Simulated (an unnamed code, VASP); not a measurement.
# P: VASP beside the unnamed code

```
P
1.0
     1.72573    0.99635    3.12968
    -1.72573    0.99635    3.12968
     0.00000   -1.99270    3.12968
P
2
Direct
  0.27501 0.27501 0.27501
  0.77292 0.77292 0.77292
```

Alike in both runs: task single point; functional r2SCAN; k mesh 18 × 18 × 18; occupations gaussian, width 0.15 eV; no spin polarisation.

|  | VASP | unnamed code |
| --- | --- | --- |
| version | VASP 6.6.1 | unnamed code |
| potentials or method | VASP PAW PBE potentials, release 64 (P) | scalar-relativistic, plane waves, PAW |
| plane-wave cutoff (eV) | 520 | 500 |
| valence electrons in the cell | 10 | 10 |

```csv
,VASP,unnamed code,unnamed code less VASP
gap on the k mesh at the Fermi level (eV),none,none,-
pressure (GPa),-9.8,-9.6,+0.21
"traceless stress, the component that is largest in VASP (GPa)",-10.67,-10.65,+0.022
rms of the force components (eV/Å),0.113,0.109,-0.0037
```

VASP's potentials were made for PBE, not for r2SCAN. Atom by atom the forces differ by 0.004 eV/Å (rms over components). A gap of «none» marks a metal or a gap that the smearing closes.

Cost of the runs:

|  | VASP | unnamed code |
| --- | --- | --- |
| wall time | not given | 13 s |
| run on | 1 core | 1 thread |
| processor | Intel Xeon 6975P-C (Granite Rapids) | Intel Xeon 6975P-C (Granite Rapids) |
| launch command | `mpirun -np 1 vasp_std > vasp.out` | `dft run input.yaml --threads 1 --pin off --max-ram 2560MiB --backend cpu --events-out ev --progress --plain --runs-dir out` |

Each run was timed once on a shared host, so it is rough. A time includes anything else that the run computed. The unnamed code was a development build. These times show the scale of the cost.
